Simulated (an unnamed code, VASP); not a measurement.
# One calculation of VCrC2, two programs

File INCAR:

```
SYSTEM = VCrC2
PREC = Accurate ; ENCUT = 520
EDIFF = 1E-7 ; ISMEAR = -1
SIGMA = 0.05 ; LREAL = .FALSE.
LASPH = .TRUE. ; NELM = 150
ALGO = Normal ; ISIF = 2
LWAVE = .FALSE. ; LCHARG = .FALSE.
ISPIN = 2 ; MAGMOM = 4.5 3 0 0
LORBIT = 11 ; NUPDOWN = 7.5
LMAXMIX = 4 ; GGA = PE
NBANDS = 28
```

The input KPOINTS:

```
regular mesh
0
G
  9 9 9
  0 0 0
```

The input POSCAR:

```
VCrC2
1.0
    1.4606320425      0.8432963029      4.7393853233
   -1.4606320425      0.8432963029      4.7393853233
    0.0000000000     -1.6865926058      4.7393853233
Cr V C
1 1 2
Direct
    0.5000000000      0.5000000000      0.5000000000
    0.0000000000      0.0000000000      0.0000000000
    0.2487590000      0.2487590000      0.2487590000
    0.7512410000      0.7512410000      0.7512410000
```

File input.yaml:

```yaml
crystal:
  lattice:
    - [1.4606320425, 0.8432963029, 4.7393853233]
    - [-1.4606320425, 0.8432963029, 4.7393853233]
    - [0.0, -1.6865926058, 4.7393853233]
  atoms:
    - { symbol: Cr, position: [0.5, 0.5, 0.5], spin: 4.5 }
    - { symbol: V, position: [0.0, 0.0, 0.0], spin: 3.0 }
    - { symbol: C, position: [0.248759, 0.248759, 0.248759] }
    - { symbol: C, position: [0.751241, 0.751241, 0.751241] }
hamiltonian:
  xc: pbe
  pseudopotentials: { kind: paw }
magnetization:
  spin_polarized: true
  initial_magnetization: 7.5
  spin_locking: { lock_magnetization: hard }
kpoints:
  mp_grid: { grid: [9, 9, 9] }
scf:
  occupations: { method: fermi_dirac, width: 0.05 }
  lower_state_search: "off"
output:
  forces: true
  stress: true
  eigenvalues: true
```

Alike in both runs: task single point; functional PBE; k mesh 9 × 9 × 9; occupations fermi-dirac, width 0.05 eV; collinear spin; fixed moment 7.5 μB.

|  | VASP | unnamed code |
| --- | --- | --- |
| version | VASP 6.6.1 | unnamed code |
| potentials or method | VASP PAW PBE potentials, release 64 (Cr_pv, V_sv, C) | unnamed-code PAW |
| plane-wave cutoff (eV) | 520 | 420 |
| valence electrons in the cell | 33 | 35 |

The unnamed code gave:

| Property | Result |
| --- | --- |
| rms of the force components (eV/Å) | 0.062 |
| net moment per atom (μB) | 1.88 |
| size of the moment on the site where the two differ most (μB) | 2.69 |

Which values does VASP return?

rms of the force components (eV/Å): 0.061; net moment per atom (μB): 1.87; size of the moment on the site where the two differ most (μB): 3.25.

Site moments also hang on the region over which each program counts them. Atom by atom the forces differ by 0.001 eV/Å (rms over components). VASP's potentials hold 33 valence electrons a cell and the unnamed code's 35, so a difference there can come from the potentials and not from the codes.

Cost of the runs:

- unnamed code: 2.3 s of wall time on 2 threads of an AMD EPYC 9R45 (Zen 5), started by `dft run input.yaml --threads 2 --pin off --max-ram 5632MiB --backend cpu --events-out ev --progress --plain --runs-dir out`.

Each time is that of a single run on a host shared with other jobs, which can slow it. A time includes anything else that the run computed. The unnamed code was a development build.
